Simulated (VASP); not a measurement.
# MgO (Pm) in VASP: single point with r2SCAN

Aim: the single point of MgO with r2SCAN.

Everything below comes from runs of VASP 6.6.1. Logs are shortened: lines on timing, memory, paths and dates and some standing lists are left out, and cuts for length are marked.

### Step 1. The cell of the first run

The structure is monoclinic, space group Pm (No. 6). The conventional cell has a = 2.938 Å, b = 2.680 Å, c = 2.938 Å, α = 90.00°, β = 120.00°, γ = 90.00°. Within 2.7 Å of Mg (site symmetry m) lie 6 O at 2.05 to 2.25 Å and 2 Mg at 2.68 Å. O (site symmetry m) has 6 Mg at 2.05 to 2.25 Å and 2 O at 2.68 Å within 2.7 Å.

### Step 2. Single point, r2SCAN (all Mg atoms moved +0.150 Å, as atom 1 along Cartesian [1 -1 0])

Input file POSCAR:

```
MgO
1.0
    2.9380209034      0.0000000000      0.0000000000
   -1.4690104517      2.5444007392      0.0000000000
    0.0000000000      0.0000000000      2.6796800000
Mg O
1 1
Direct
    0.0152581534     -0.0416860503      0.0000000000
    0.3333333333      0.6666666667      0.5000000000
```

Input file INCAR.step1:

```
PREC     = Accurate       # precision mode
ENCUT    = 920            # plane-wave cutoff, eV
ISMEAR   = 0              # smearing method
SIGMA    = 0.05           # smearing width, eV
LREAL    = F              # projectors in reciprocal space
LASPH    = T              # aspherical terms in the spheres
NELM     = 120            # most SCF steps
NBANDS   = 15             # bands
GGA      = PE             # functional
ALGO     = Normal         # electronic algorithm
EDIFF    = 1E-5           # SCF threshold, eV
LWAVE    = T              # write WAVECAR
LCHARG   = F              # write CHGCAR
GGA_COMPAT= F
```

Input file INCAR.step2:

```
PREC     = Accurate       # precision mode
ENCUT    = 920            # plane-wave cutoff, eV
EDIFF    = 1E-6           # SCF threshold, eV
ISMEAR   = 0              # smearing method
SIGMA    = 0.05           # smearing width, eV
LREAL    = F              # projectors in reciprocal space
LASPH    = T              # aspherical terms in the spheres
NELM     = 120            # most SCF steps
ALGO     = Normal         # electronic algorithm
ISIF     = 2              # what is computed and relaxed
LWAVE    = F              # write WAVECAR
LCHARG   = T              # write CHGCAR
METAGGA  = R2SCAN         # meta-GGA
LMIXTAU  = T            
LELF     = T              # ELF
LVHAR    = T            
NBANDS   = 15             # bands
ISTART   = 1            
GGA_COMPAT= F
```

Input file KPOINTS:

```
Automatic mesh
0
Gamma
  9 9 8
```

Potentials or basis: VASP PAW PBE potentials, release 64 (Mg_sv, O).

On the command line:

```bash
> cat potpaw_PBE.64/Mg_sv/POTCAR potpaw_PBE.64/O/POTCAR > POTCAR
> cp INCAR.step1 INCAR
> mpirun -np 1 vasp_std > vasp.out
> cp INCAR.step2 INCAR
> mpirun -np 1 vasp_std > vasp.out
```

OUTCAR:

```text
PREC = Accurate
   ENCUT = 920
   EDIFF = 1E-6
   ISMEAR = 0
   LREAL = F
   LASPH = T
   NELM = 120
   ISIF = 2
   METAGGA = R2SCAN
   ISTART = 1

 ion  position               nearest neighbor table
   1  0.015  0.958  0.000-   2 2.05   2 2.05
   2  0.333  0.667  0.500-   1 2.05   1 2.05

  LATTYP: Found a hexagonal cell.
 ALAT       =     2.9380209034
 C/A-ratio  =     0.9120697531

  Lattice vectors:

 A1 = (   2.9380209034,   0.0000000000,   0.0000000000)
 A2 = (  -1.4690104517,   2.5444007392,   0.0000000000)
 A3 = (   0.0000000000,   0.0000000000,   2.6796800000)

Analysis of symmetry for initial positions (statically):
=====================================================================
 Subroutine PRICEL returns:
 Original cell was already a primitive cell.

 Routine SETGRP: Setting up the symmetry group for a
 hexagonal supercell.

 Subroutine GETGRP returns: Found  2 space group operations
 (whereof  2 operations were pure point group operations)
 out of a pool of 24 trial point group operations.

The static configuration has the point symmetry C_1h.

Analysis of symmetry for dynamics (positions and initial velocities):
=====================================================================
 Subroutine PRICEL returns:
 Original cell was already a primitive cell.

 Routine SETGRP: Setting up the symmetry group for a
 hexagonal supercell.

 Subroutine GETGRP returns: Found  2 space group operations
 (whereof  2 operations were pure point group operations)
 out of a pool of 24 trial point group operations.

The dynamic configuration has the point symmetry C_1h.

 Subroutine INISYM returns: Found  2 space group operations
 (whereof  2 operations are pure point group operations),
 and found     1 'primitive' translations

----------------------------------------------------------------------------------------

                                     Primitive cell

  volume of cell :      20.0320

  direct lattice vectors                    reciprocal lattice vectors
     2.938020903  0.000000000  0.000000000     0.340365175  0.196509926  0.000000000
    -1.469010452  2.544400739  0.000000000     0.000000000  0.393019851  0.000000000
     0.000000000  0.000000000  2.679680000     0.000000000  0.000000000  0.373178887

  length of vectors
     2.938020903  2.938020903  2.679680000     0.393019851  0.393019851  0.373178887

  position of ions in fractional coordinates (direct lattice)
     0.015258153  0.958313950  0.000000000
     0.333333333  0.666666667  0.500000000

  ion indices of the primitive-cell ions
   primitive index   ion index
                 1           1
                 2           2

----------------------------------------------------------------------------------------

 KPOINTS: Automatic mesh

Automatic generation of k-mesh.
 Grid dimensions read from file:
 generate k-points for:    9    9    8

 Generating k-lattice:

  Cartesian coordinates                     Fractional coordinates (reciprocal lattice)
     0.037818353  0.021834436  0.000000000     0.111111111 -0.000000000  0.000000000
     0.000000000  0.043668872  0.000000000     0.000000000  0.111111111  0.000000000
     0.000000000  0.000000000  0.046647361     0.000000000  0.000000000  0.125000000

  Length of vectors
     0.043668872  0.043668872  0.046647361

  Shift w.r.t. Gamma in fractional coordinates (k-lattice)
     0.000000000  0.000000000  0.000000000

 Subroutine IBZKPT returns following result:
 ===========================================

 Found    205 irreducible k-points:

 Following reciprocal coordinates:
            Coordinates               Weight
  0.000000  0.000000  0.000000      1.000000
  0.111111 -0.000000  0.000000      2.000000
  0.000000  0.111111  0.000000      2.000000
 -0.111111  0.111111  0.000000      2.000000
  0.222222 -0.000000  0.000000      2.000000
  0.000000  0.222222  0.000000      2.000000
[... 16 lines left out ...]
  0.333333  0.111111  0.000000      2.000000
 -0.111111  0.444444  0.000000      2.000000
 [... further k-points ...]
   k-points           NKPTS =    205   k-points in BZ     NKDIM =    205   number of bands    NBANDS=     15
   number of dos      NEDOS =    301   number of ions     NIONS =      2
   total plane-waves  NPLWV =  25200
   dimension x,y,z NGX =    30 NGY =   30 NGZ =   28
   dimension x,y,z NGXF=    60 NGYF=   60 NGZF=   56
   ions per type =               1   1
   NGX,Y,Z   is equivalent  to a cutoff of  16.98, 16.98, 17.37 a.u.
   NGXF,Y,Z  is equivalent  to a cutoff of  33.95, 33.95, 34.74 a.u.
 SYSTEM =  unknown system
   PREC   = accura    normal or accurate (medium, high low for compatibility)
   ISTART =      1    job   : 0-new  1-cont  2-samecut
   ICHARG =      0    charge: 1-file 2-atom 10-const
   ISPIN  =      1    spin polarized calculation?
   LNONCOLLINEAR =      F non collinear calculations
   LSORBIT =      F    spin-orbit coupling
   LASPH  =      T    aspherical Exc in radial PAW
   ENCUT  =  920.0 eV  67.62 Ry    8.22 a.u.   7.27  7.27  6.63*2*pi/ulx,y,z
   NELM   =    120;   NELMIN=  2; NELMDL=  0     # of ELM steps
   EDIFF  = 0.1E-05   stopping-criterion for ELM
   LREAL  =      F    real-space projection
   EDIFFG = 0.1E-04   stopping-criterion for IOM
   NSW    =      0    number of steps for IOM
   IBRION =     -1    ionic relax: 0-MD 1-quasi-New 2-CG
   NFREE  =      0    steps in history (QN), initial steepest desc. (CG)
   ISIF   =      2    stress and relaxation
   ISYM   =      2    0-nonsym 1-usesym 2-fastsym
   POTIM  = 0.5000    time-step for ionic-motion
   TEBEG  =    0.0;   TEEND  =   0.0 temperature during run
   PSTRESS=    0.0 pullay stress
   NELECT =      16.0000    total number of electrons
   NUPDOWN=      -1.0000    fix difference up-down
   EMIN   =  10.00;   EMAX   =-10.00  energy-range for DOS
   EFERMI =   0.00;   METHOD = LEGACY
   ISMEAR =     0;   SIGMA  =   0.05  broadening in eV -4-tet -1-fermi 0-gaus
   EFERMI_NEDOS =   21; number of points for ismear=-14 and -15
   IALGO  =     38    algorithm
   IMIX   =      4    mixing-type and parameters
     AMIX     =   0.40;   BMIX     =  1.00
     AMIX_MAG =   1.60;   BMIX_MAG =  1.00
  volume/ion in A,a.u.               =      10.02        67.59
  Fermi-wavevector in a.u.,A,eV,Ry     =   1.518939  2.870379 31.391038  2.307176
  Thomas-Fermi vector in A             =   2.627992
   LORBIT       =      0    0 simple, 1 ext, 2 COOP (PROOUT), +10 PAW based schemes
   METAGGA = R2SCAN    functional components
   LHFCALC =     F    Hartree Fock is set to
   AEXX    =    0.0000 exact exchange contribution
   IVDW    =     0    specifies the selected vdW correction
   LEPSILON=     F    determine dielectric tensor
   LRPA    =     F    only Hartree local field effects (RPA)
 non-spin polarized calculation
 Gauss-broadening in eV      SIGMA  =   0.05
  energy-cutoff  :      920.00
  volume of cell :       20.03
 maximum number of plane-waves:      1310
 NGX is ok and might be reduce to    30

 number of electron      16.0000002 magnetization

 Free energy of the ion-electron system (eV)
  ---------------------------------------------------
  ext. energy  EPLUGINS =         0.00000000
  ---------------------------------------------------
  free energy    TOTEN  =       -15.35977610 eV

  energy without entropy =      -15.35977610  energy(sigma->0) =      -15.35977610

 E-fermi :   3.1307     XC(G=0): -11.6261

 val. band max:        2.7505253342   @ k =   0.0000   0.0000   0.5000
 cond. band min:       6.4696962152   @ k =   0.0000   0.0000   0.0000
 fundamental gap:      3.7191708809
 Fermi energy:         3.1306754599

 k-point     1 :       0.0000    0.0000    0.0000
  band No.  band energies     occupation
      1     -73.3885      2.00000
      2     -38.5181      2.00000
      3     -38.4659      2.00000
      4     -38.4255      2.00000
      5     -15.7010      2.00000
      6       1.9796      2.00000
      7       2.1550      2.00000
      8       2.2598      2.00000
      9       6.4697      0.00000
     10      15.5943      0.00000
     11      19.1519      0.00000
     12      19.5712      0.00000
     13      23.7696      0.00000
     14      24.9606      0.00000
     15      26.1650      0.00000

 k-point     2 :       0.1111   -0.0000    0.0000
  band No.  band energies     occupation
      1     -73.3878      2.00000
      2     -38.5236      2.00000
      3     -38.4702      2.00000
      4     -38.4246      2.00000
      5     -15.5946      2.00000
      6       1.3179      2.00000
      7       1.9677      2.00000
      8       2.2993      2.00000
      9       7.2030      0.00000
     10      15.6148      0.00000
     11      18.1014      0.00000
     12      19.8731      0.00000
     13      24.6929      0.00000
     14      24.8643      0.00000
     15      26.7656      0.00000

 k-point     3 :       0.0000    0.1111    0.0000
  band No.  band energies     occupation
      1     -73.3878      2.00000
      2     -38.5252      2.00000
      3     -38.4685      2.00000
      4     -38.4246      2.00000
      5     -15.5956      2.00000
      6       1.3594      2.00000
      7       1.9159      2.00000
      8       2.3015      2.00000
      9       7.2233      0.00000
     10      15.5807      0.00000
     11      18.3024      0.00000
     12      19.6735      0.00000
     13      24.6776      0.00000
     14      24.7803      0.00000
     15      26.8059      0.00000
[... 343 lines left out ...]
 k-point    23 :       0.3333    0.1111    0.0000
  band No.  band energies     occupation
      1     -73.3828      2.00000
      2     -38.5682      2.00000
      3     -38.4923      2.00000
      4     -38.4182      2.00000
      5     -14.7863      2.00000
      6      -1.6816      2.00000
      7       0.9716      2.00000
      8       2.5913      2.00000
      9      10.4555      0.00000
     10      14.2829      0.00000
     11      17.0676      0.00000
     12      21.1428      0.00000
     13      22.9061      0.00000
     14      26.1266      0.00000
     15      27.6737      0.00000

 k-point    24 :      -0.1111    0.4444    0.0000
  band No.  band energies     occupation
      1     -73.3828      2.00000
      2     -38.5700      2.00000
      3     -38.4903      2.00000
      4     -38.4182      2.00000
      5     -14.7888      2.00000
      6      -1.6760      2.00000
      7       0.9728      2.00000
      8       2.5953      2.00000
      9      10.5112      0.00000
     10      14.0487      0.00000
     11      17.0995      0.00000
     12      21.8156      0.00000
     13      22.8975      0.00000
     14      25.5006      0.00000
     15      27.7170      0.00000

 [... further k-points ...]

------------------------ aborting loop because EDIFF is reached ----------------------------------------

  FORCE on cell =-STRESS in cart. coord.  units (eV):
  Direction    XX          YY          ZZ          XY          YZ          ZX
  --------------------------------------------------------------------------------------
  -------------------------------------------------------------------------------------
  Total       -0.4331565     -0.3886708     -0.4069896     -0.0537563      0.0000000      0.0000000
  in kB      -34.6443235    -31.0863070    -32.5514631     -4.2994877      0.0000000      0.0000000
  external PRESSURE =     -32.7606979 kB  Pullay stress =       0.0000000 kB

 VOLUME and BASIS-vectors are now :
 -----------------------------------------------------------------------------
  energy-cutoff  :      920.00
  volume of cell :       20.03
      direct lattice vectors                 reciprocal lattice vectors
     2.938020903  0.000000000  0.000000000     0.340365175  0.196509926  0.000000000
    -1.469010452  2.544400739  0.000000000     0.000000000  0.393019851  0.000000000
     0.000000000  0.000000000  2.679680000     0.000000000  0.000000000  0.373178887

 POSITION                                       TOTAL-FORCE (eV/Angst)
 -----------------------------------------------------------------------------------
     -1.36294      2.43833      0.00000        -0.524411      0.374351      0.000000
     -0.00000      1.69627      1.33984         0.524411     -0.374351      0.000000
 -----------------------------------------------------------------------------------
    total drift:                               -0.002915     -0.006186     -0.000000

  FREE ENERGIE OF THE ION-ELECTRON SYSTEM (eV)
  ---------------------------------------------------
  free  energy   TOTEN  =       -15.3597761045 eV

  energy  without entropy=      -15.3597761045  energy(sigma->0) =      -15.35977610
```

Run time: 10 min. Hardware: 1 thread of AMD EPYC 7R43 (Zen 3), shared host; peak memory 0.23 GiB.

Results:

```
Free energy            : -15.3598 eV
Pressure               : -3.3 GPa
Largest force          : 0.644 eV/Å
Band gap on the k mesh : 3.72 eV (least direct gap 4.21 eV)
```

Forces in eV/Å, atoms in the order of the input:
```
Mg  -0.524  0.374  0.000
O    0.524 -0.374  0.000
```

Levels at points of the mesh, in eV from the valence-band top:
| k point | band 6 | band 7 | band 8 | band 9 | band 10 | band 11 |
| --- | --- | --- | --- | --- | --- | --- |
| (0.00, 0.00, 0.00) | -0.77 | -0.60 | -0.49 | 3.72 | 12.84 | 16.40 |
| (0.00, 0.00, 0.50) | -5.39 | -0.34 | 0.00 | 9.14 | 9.78 | 18.45 |

Caveat: the cell differs from its parent crystal (all Mg atoms moved +0.150 Å, as atom 1 along Cartesian [1 -1 0]); the cell stands under tension; the PAW data sets were made with another functional, which shifts forces and pressure a little. A k mesh can miss the band edges.
